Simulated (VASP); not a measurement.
Here is a VASP 6.6.1 calculation.

Contents of INCAR:

```
SYSTEM = MnRh
PREC = Accurate
ENCUT = 520
EDIFF = 1E-6
ISMEAR = -1
SIGMA = 0.1
LREAL = .False.
LASPH = .True.
NELM = 150
ALGO = Normal
ISIF = 2
LWAVE = .False.
LCHARG = .False.
ISPIN = 2
MAGMOM = 4 0
LORBIT = 11
LMAXMIX = 4
GGA = CA
NBANDS = 25
```

File KPOINTS:

```
Automatic mesh
0
Gamma
  5 5 5
  0 0 0
```

The input POSCAR:

```
MnRh
1.0
    3.0454900000     -0.0238500000      0.0069100000
   -0.0238500000      3.1141700000     -0.0266100000
    0.0069100000     -0.0266100000      3.0402100000
Mn Rh
1 1
Direct
    0.0019000000      0.9991000000      0.0053100000
    0.4871300000      0.5007600000      0.5052700000
```

Potentials or basis: VASP PAW LDA potentials, release 64 (Mn_pv, Rh_pv).

Run with:

```sh
$ cat potpaw_LDA.64/Mn_pv/POTCAR potpaw_LDA.64/Rh_pv/POTCAR > POTCAR
$ mpirun -np 1 vasp_std > vasp.out
```

Question: Predict the net moment.

Answer: 3.98 μB per cell.

Question: What does it give for the largest force?

Answer: 0.180 eV/Å.

Forces on the atoms (eV/Å):
```
Mn  -0.180  0.009  0.003
Rh   0.180 -0.009 -0.003
```

Caveat: the k points lie up to 0.41 Å⁻¹ apart, too coarse for converged energies and pressures of a metal.

Cost: the LDA single point behind this (2 atoms in its input) needed 79 s of wall time on one MPI rank of Intel Xeon 8259CL. The host was shared with other jobs, which can slow a run.
